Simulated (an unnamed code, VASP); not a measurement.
**CuI in VASP and in the unnamed code**

File INCAR:

```
ALGO = Normal
EDIFF = 1E-6
ENCUT = 520
GGA = PE
ISIF = 2
ISMEAR = -1
LASPH = T
LCHARG = F
LREAL = F
LWAVE = F
NBANDS = 16
NELM = 100
PREC = Accurate
SIGMA = 0.02
```

Contents of KPOINTS:

```
k-points
0
Gamma
  8 8 8
```

Contents of POSCAR:

```
CuI
1.0
    0.0000000000      3.1325102793      2.8467618246
    3.1325102793      0.0000000000      2.8467618246
    3.1325102793      3.1325102793      0.0000000000
Cu I
1 1
Direct
    0.0000000000      0.0000000000      0.0000000000
    0.2500000000      0.2500000000      0.2500000000
```

Input for the unnamed code:

```yaml
crystal:
  lattice:
    - [0.0, 3.1325102793, 2.8467618246]
    - [3.1325102793, 0.0, 2.8467618246]
    - [3.1325102793, 3.1325102793, 0.0]
  atoms:
    - { symbol: Cu, position: [0.0, 0.0, 0.0] }
    - { symbol: I, position: [0.25, 0.25, 0.25] }
kpoints:
  mp_grid: { grid: [8, 8, 8] }
  band_path:
    path:
      - [0.0, 0.0, 0.0]
      - [-0.5, -0.5, 0.0]
      - [-0.375, -0.375, 0.25]
      - [-0.375, 0.0, 0.375]
      - [0.0, 0.0, 0.5]
      - [-0.5, -0.25, 0.25]
    npoints: 1
hamiltonian:
  xc: pbe
scf:
  occupations: { method: fermi_dirac, width: 0.02 }
  n_extra_bands: 4
output:
  forces: true
  stress: true
  eigenvalues: true
```

Change from the starting cell: epitaxial_xy strain +4.0%.

Alike in both runs: task single point; functional PBE; k mesh 8 × 8 × 8; occupations fermi-dirac, width 0.02 eV; no spin polarisation.

|  | VASP | unnamed code |
| --- | --- | --- |
| version | VASP 6.6.1 | unnamed code |
| potentials or method | VASP PAW PBE potentials, release 64 (Cu, I) | plane waves, PAW |
| plane-wave cutoff (eV) | 520 | 420 |
| valence electrons in the cell | 18 | 36 |

```tsv
	VASP	unnamed code	unnamed code less VASP
gap on the k mesh at the Fermi level (eV)	1.06	1.04	-0.022
pressure (GPa)	0.1	0.1	+0.02
traceless stress, the component that is largest in VASP (GPa)	0.96	0.97	+0.011
```

The functional is the same, so the differences come from potentials, cutoffs and numerics. VASP's potentials hold 18 valence electrons a cell and the unnamed code's 36, so a difference there can come from the potentials and not from the codes.

Spin-orbit coupling is off throughout.

Run times:

- unnamed code: 2.6 s of wall time on 4 threads of an AMD EPYC 7R43 (Zen 3), started by `dft run input.yaml --threads 4 --pin off --max-ram 4608MiB --backend cpu --events-out ev --progress --plain --runs-dir out`.

Each run was timed once on a host shared with other jobs, which can slow it. A run may also have computed things that aren't shown. The unnamed code was a development build.
